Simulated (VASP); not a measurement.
# MnS (Fm-3m) in VASP: single point with PBE+U

Aim: the single point of MnS with PBE+U.

Program: VASP 6.6.1. These are calculated values, not measurements. Logs are shortened: lines on timing, memory, paths and dates and some standing lists are left out, and cuts for length are marked.

### Step 1. The cell of the first run

The structure is cubic, space group Fm-3m (No. 225). Conventional cell: a = 5.344 Å, b = 5.344 Å, c = 5.344 Å, α = 90.00°, β = 90.00°, γ = 90.00°. Mn (site symmetry m-3m) has 6 S at 2.67 Å within 3.5 Å. S (site symmetry m-3m) has 6 Mn at 2.67 Å within 3.5 Å.

### Step 2. Single point, PBE+U, collinear spin, ferromagnetic start

Input file INCAR:

```
SYSTEM = MnS
  ALGO = Normal
  EDIFF = 1E-6
  ENCUT = 500
  GGA = PE
  GGA_COMPAT = .False.
  ISIF = 2
  ISMEAR = -1
  ISPIN = 2
  LASPH = .True.
  LCHARG = .False.
  LDAU = .True.
  LDAUJ = 0.9 0
  LDAUL = 2 -1
  LDAUPRINT = 1
  LDAUTYPE = 1
  LDAUU = 2.9 0
  LMAXMIX = 4
  LORBIT = 11
  LREAL = .False.
  LWAVE = .False.
  MAGMOM = 2.8 0
  NBANDS = 20
  NELM = 200
  PREC = Accurate
  SIGMA = 0.15
```

Input file KPOINTS:

```
k-points
0
Gamma
  9 9 9
  0 0 0
```

Input file POSCAR:

```
MnS
1.0
    0.0000000000      2.6721794119      2.6721794119
    2.6721794119      0.0000000000      2.6721794119
    2.6721794119      2.6721794119      0.0000000000
Mn S
1 1
Direct
    0.0000000000      0.0000000000      0.0000000000
    0.5000000000      0.5000000000      0.5000000000
```

Potentials or basis: VASP PAW PBE potentials, release 64 (Mn_pv, S).

Started as:

```console
$ cat potpaw_PBE.64/Mn_pv/POTCAR potpaw_PBE.64/S/POTCAR > POTCAR
$ mpirun -np 1 vasp_std > vasp.out
```

OUTCAR:

```text
SYSTEM = MnS
   EDIFF = 1E-6
   ENCUT = 500
   GGA = PE
   ISIF = 2
   ISMEAR = -1
   ISPIN = 2
   LASPH = .True.
   LORBIT = 11
   LREAL = .False.
   NELM = 200
   PREC = Accurate

 ion  position               nearest neighbor table
   1  0.000  0.000  0.000-   2 2.67   2 2.67   2 2.67   2 2.67   2 2.67   2 2.67
   2  0.500  0.500  0.500-   1 2.67   1 2.67   1 2.67   1 2.67   1 2.67   1 2.67

  LATTYP: Found a face centered cubic cell.
 ALAT       =     5.3443588238

  Lattice vectors:

 A1 = (   0.0000000000,   2.6721794119,   2.6721794119)
 A2 = (   2.6721794119,   0.0000000000,   2.6721794119)
 A3 = (   2.6721794119,   2.6721794119,   0.0000000000)

Analysis of symmetry for initial positions (statically):
=====================================================================
 Subroutine PRICEL returns:
 Original cell was already a primitive cell.

 Routine SETGRP: Setting up the symmetry group for a
 face centered cubic supercell.

 Subroutine GETGRP returns: Found 48 space group operations
 (whereof 48 operations were pure point group operations)
 out of a pool of 48 trial point group operations.

The static configuration has the point symmetry O_h .

Analysis of symmetry for dynamics (positions and initial velocities):
=====================================================================
 Subroutine PRICEL returns:
 Original cell was already a primitive cell.

 Routine SETGRP: Setting up the symmetry group for a
 face centered cubic supercell.

 Subroutine GETGRP returns: Found 48 space group operations
 (whereof 48 operations were pure point group operations)
 out of a pool of 48 trial point group operations.

The dynamic configuration has the point symmetry O_h .

Analysis of structural, dynamic, and magnetic symmetry:
=====================================================================
 Subroutine PRICEL returns:
 Original cell was already a primitive cell.

 Routine SETGRP: Setting up the symmetry group for a
 face centered cubic supercell.

 Subroutine GETGRP returns: Found 48 space group operations
 (whereof 48 operations were pure point group operations)
 out of a pool of 48 trial point group operations.

The overall configuration has the point symmetry O_h .

 Subroutine INISYM returns: Found 48 space group operations
 (whereof 48 operations are pure point group operations),
 and found     1 'primitive' translations

----------------------------------------------------------------------------------------

                                     Primitive cell

  volume of cell :      38.1616

  direct lattice vectors                    reciprocal lattice vectors
     0.000000000  2.672179412  2.672179412    -0.187113185  0.187113185  0.187113185
     2.672179412  0.000000000  2.672179412     0.187113185 -0.187113185  0.187113185
     2.672179412  2.672179412  0.000000000     0.187113185  0.187113185 -0.187113185

  length of vectors
     3.779032365  3.779032365  3.779032365     0.324089543  0.324089543  0.324089543

  position of ions in fractional coordinates (direct lattice)
     0.000000000  0.000000000  0.000000000
     0.500000000  0.500000000  0.500000000

  ion indices of the primitive-cell ions
   primitive index   ion index
                 1           1
                 2           2

----------------------------------------------------------------------------------------

 KPOINTS: k-points

Automatic generation of k-mesh.
 Grid dimensions read from file:
 generate k-points for:    9    9    9

 Generating k-lattice:

  Cartesian coordinates                     Fractional coordinates (reciprocal lattice)
    -0.020790354  0.020790354  0.020790354     0.111111111  0.000000000  0.000000000
[... 56 lines left out ...]
   LASPH  =      T    aspherical Exc in radial PAW
   ENCUT  =  500.0 eV  36.75 Ry    6.06 a.u.   6.89  6.89  6.89*2*pi/ulx,y,z
   NELM   =    200;   NELMIN=  2; NELMDL= -5     # of ELM steps
   EDIFF  = 0.1E-05   stopping-criterion for ELM
   LREAL  =      F    real-space projection
   EDIFFG = 0.1E-04   stopping-criterion for IOM
   NSW    =      0    number of steps for IOM
   IBRION =     -1    ionic relax: 0-MD 1-quasi-New 2-CG
   NFREE  =      0    steps in history (QN), initial steepest desc. (CG)
   ISIF   =      2    stress and relaxation
   ISYM   =      2    0-nonsym 1-usesym 2-fastsym
   POTIM  = 0.5000    time-step for ionic-motion
   TEBEG  =    0.0;   TEEND  =   0.0 temperature during run
   PSTRESS=    0.0 pullay stress
   NELECT =      19.0000    total number of electrons
   NUPDOWN=      -1.0000    fix difference up-down
   EMIN   =  10.00;   EMAX   =-10.00  energy-range for DOS
   EFERMI =   0.00;   METHOD = LEGACY
   ISMEAR =    -1;   SIGMA  =   0.15  broadening in eV -4-tet -1-fermi 0-gaus
   EFERMI_NEDOS =   21; number of points for ismear=-14 and -15
   IALGO  =     38    algorithm
   IMIX   =      4    mixing-type and parameters
     AMIX     =   0.40;   BMIX     =  1.00
     AMIX_MAG =   1.60;   BMIX_MAG =  1.00
  volume/ion in A,a.u.               =      19.08       128.76
  Fermi-wavevector in a.u.,A,eV,Ry     =   1.297529  2.451974 22.906518  1.683582
  Thomas-Fermi vector in A             =   2.428916
   LORBIT       =     11    0 simple, 1 ext, 2 COOP (PROOUT), +10 PAW based schemes
 LDA+U is selected, type is set to LDAUTYPE =  1
   angular momentum for each species LDAUL =     2   -1
   U (eV)           for each species LDAUU =   2.9  0.0
   J (eV)           for each species LDAUJ =   0.9  0.0
   GGA     = PE    functional components
   LHFCALC =     F    Hartree Fock is set to
   AEXX    =    0.0000 exact exchange contribution
   IVDW    =     0    specifies the selected vdW correction
   LEPSILON=     F    determine dielectric tensor
   LRPA    =     F    only Hartree local field effects (RPA)
 spin polarized calculation
  energy-cutoff  :      500.00
  volume of cell :       38.16
 maximum number of plane-waves:       981
   NGX = 13   NGY = 13   NGZ = 13

atom =   1  type =  1  l = 2

 onsite density matrix

spin component  1

  0.9283  0.0000  0.0000 -0.0000 -0.0000
  0.0000  0.9283  0.0000 -0.0000 -0.0000
  0.0000  0.0000  0.9451 -0.0000  0.0000
 -0.0000 -0.0000 -0.0000  0.9283  0.0000
 -0.0000 -0.0000  0.0000  0.0000  0.9451

spin component  2

  0.0180  0.0000  0.0000  0.0000 -0.0000
  0.0000  0.0180  0.0000  0.0000 -0.0000
  0.0000  0.0000  0.0834 -0.0000 -0.0000
  0.0000  0.0000 -0.0000  0.0180 -0.0000
 -0.0000 -0.0000 -0.0000 -0.0000  0.0834

 occupancies and eigenvectors

  o =  0.0180  v =  0.0000  0.0000  0.0000  0.0000  0.0000  0.0000 -0.0132  0.0000 -0.9999 -0.0000      0.0000  0.0000  0.0000  0.0000  0.0000  0.0000  0.0000  0.0000  0.0000  0.0000
  o =  0.0180  v =  0.0000  0.0000  0.0000  0.0000  0.0000  1.0000  0.0000  0.0000  0.0000  0.0000      0.0000  0.0000  0.0000  0.0000  0.0000  0.0000  0.0000  0.0000  0.0000  0.0000
  o =  0.0180  v =  0.0000  0.0000  0.0000  0.0000  0.0000  0.0000  0.9999 -0.0000 -0.0132 -0.0000      0.0000  0.0000  0.0000  0.0000  0.0000  0.0000  0.0000  0.0000  0.0000  0.0000
  o =  0.0834  v =  0.0000  0.0000  0.0000  0.0000  0.0000  0.0000 -0.0000  0.0001  0.0000 -1.0000      0.0000  0.0000  0.0000  0.0000  0.0000  0.0000  0.0000  0.0000  0.0000  0.0000
  o =  0.0834  v =  0.0000  0.0000  0.0000  0.0000  0.0000  0.0000 -0.0000 -1.0000 -0.0000 -0.0001      0.0000  0.0000  0.0000  0.0000  0.0000  0.0000  0.0000  0.0000  0.0000  0.0000
  o =  0.9283  v =  0.0000  0.9530 -0.0000 -0.3031 -0.0000  0.0000  0.0000  0.0000  0.0000  0.0000      0.0000  0.0000  0.0000  0.0000  0.0000  0.0000  0.0000  0.0000  0.0000  0.0000
  o =  0.9283  v =  0.0000  0.3031 -0.0000  0.9530 -0.0000  0.0000  0.0000  0.0000  0.0000  0.0000      0.0000  0.0000  0.0000  0.0000  0.0000  0.0000  0.0000  0.0000  0.0000  0.0000
  o =  0.9283  v =  1.0000  0.0000  0.0000  0.0000  0.0000  0.0000  0.0000  0.0000  0.0000  0.0000      0.0000  0.0000  0.0000  0.0000  0.0000  0.0000  0.0000  0.0000  0.0000  0.0000
  o =  0.9451  v =  0.0000 -0.0000 -0.9898 -0.0000 -0.1427  0.0000  0.0000  0.0000  0.0000  0.0000      0.0000  0.0000  0.0000  0.0000  0.0000  0.0000  0.0000  0.0000  0.0000  0.0000
  o =  0.9451  v =  0.0000 -0.0000 -0.1427  0.0000  0.9898  0.0000  0.0000  0.0000  0.0000  0.0000      0.0000  0.0000  0.0000  0.0000  0.0000  0.0000  0.0000  0.0000  0.0000  0.0000

 number of electron      19.0000016 magnetization       4.9788357

 Free energy of the ion-electron system (eV)
  ---------------------------------------------------
  ext. energy  EPLUGINS =         0.00000000
  ---------------------------------------------------
  free energy    TOTEN  =       -13.43132934 eV

  energy without entropy =      -13.42007563  energy(sigma->0) =      -13.42570249

 E-fermi :   5.9380     XC(G=0): -10.2435

 val. band max:        5.6120317908   @ k =  -0.3333   0.1111   0.0000
 cond. band min:       5.9689441683   @ k =   0.4444   0.4444   0.0000
 fundamental gap:      0.3569123774
 Fermi energy:         5.9380356644

 spin component 1

 k-point     1 :       0.0000    0.0000    0.0000
  band No.  band energies     occupation
      1     -45.1189      1.00000
      2     -45.1189      1.00000
      3     -45.1189      1.00000
      4      -8.1401      1.00000
      5       1.5483      1.00000
      6       1.5483      1.00000
[... 1097 lines left out ...]
     19      20.5262      0.00000
     20      20.5262      0.00000

 [... further k-points ...]
[... 5 lines left out ...]
  --------------------------------------------------------------------------------------
  -------------------------------------------------------------------------------------
  Total       -0.8640939     -0.8640939     -0.8640939     -0.0000000      0.0000000     -0.0000000
  in kB      -36.2781148    -36.2781148    -36.2781148     -0.0000000      0.0000000     -0.0000000
  external PRESSURE =     -36.2781148 kB  Pullay stress =       0.0000000 kB

 VOLUME and BASIS-vectors are now :
 -----------------------------------------------------------------------------
  energy-cutoff  :      500.00
  volume of cell :       38.16
      direct lattice vectors                 reciprocal lattice vectors
     0.000000000  2.672179412  2.672179412    -0.187113185  0.187113185  0.187113185
     2.672179412  0.000000000  2.672179412     0.187113185 -0.187113185  0.187113185
     2.672179412  2.672179412  0.000000000     0.187113185  0.187113185 -0.187113185

 POSITION                                       TOTAL-FORCE (eV/Angst)
 -----------------------------------------------------------------------------------
      0.00000      0.00000      0.00000         0.000000      0.000000      0.000000
      2.67218      2.67218      2.67218        -0.000000     -0.000000     -0.000000
 -----------------------------------------------------------------------------------
    total drift:                               -0.000000      0.000000      0.000000

  FREE ENERGIE OF THE ION-ELECTRON SYSTEM (eV)
  ---------------------------------------------------
  free  energy   TOTEN  =       -13.4313293424 eV

  energy  without entropy=      -13.4200756278  energy(sigma->0) =      -13.42570249

 total charge

# of ion       s       p       d       tot
------------------------------------------
    1        0.206   6.144   4.879  11.229
    2        1.324   2.414   0.000   3.738
--------------------------------------------------
tot          1.529   8.558   4.879  14.967

 magnetization (x)

# of ion       s       p       d       tot
------------------------------------------
    1        0.049   0.034   4.445   4.528
    2        0.022   0.077   0.000   0.099
--------------------------------------------------
tot          0.071   0.112   4.445   4.628
```

It took 78 s on 1 thread of Intel Xeon 8481C, shared host; peak memory 0.19 GiB.

Results:

```
Free energy                                           : -13.4313 eV
Pressure                                              : -3.6 GPa
Band gap on the k mesh                                : 0.36 eV (least direct gap 1.96 eV)
Net moment                                            : 4.98 μB per cell
Site moments                                          : Mn +4.53; S +0.10 μB
Valence electrons inside the program's atomic spheres : Mn 11.23; S 3.74
```

Levels at points of the mesh, in eV from the valence-band top:
Spin up:
```tsv
k point	band 9	band 10	band 11	band 12	band 13	band 14	band 15	band 16
(0.00, 0.00, 0.00)	-3.99	-1.45	-1.45	-1.45	1.43	8.53	8.53	8.53
```
Spin down:
```tsv
k point	band 3	band 4	band 5	band 6	band 7	band 8	band 9	band 10	band 11	band 12
(0.00, 0.00, 0.00)	-45.90	-13.48	-1.25	-1.25	-1.25	1.41	1.41	1.47	1.47	1.47
```

Eigenvalues of the final occupation matrices:
```csv
site,spin,trace,eigenvalues
site 1 d,1,4.68,0.93 0.93 0.93 0.95 0.95
site 1 d,2,0.22,0.02 0.02 0.02 0.08 0.08
```

Caveat: the cell stands under tension; an odd mesh through Γ misses points on the zone boundary, where band edges can lie; a cell with one magnetic atom can't hold antiferromagnetic order, which such compounds often take.
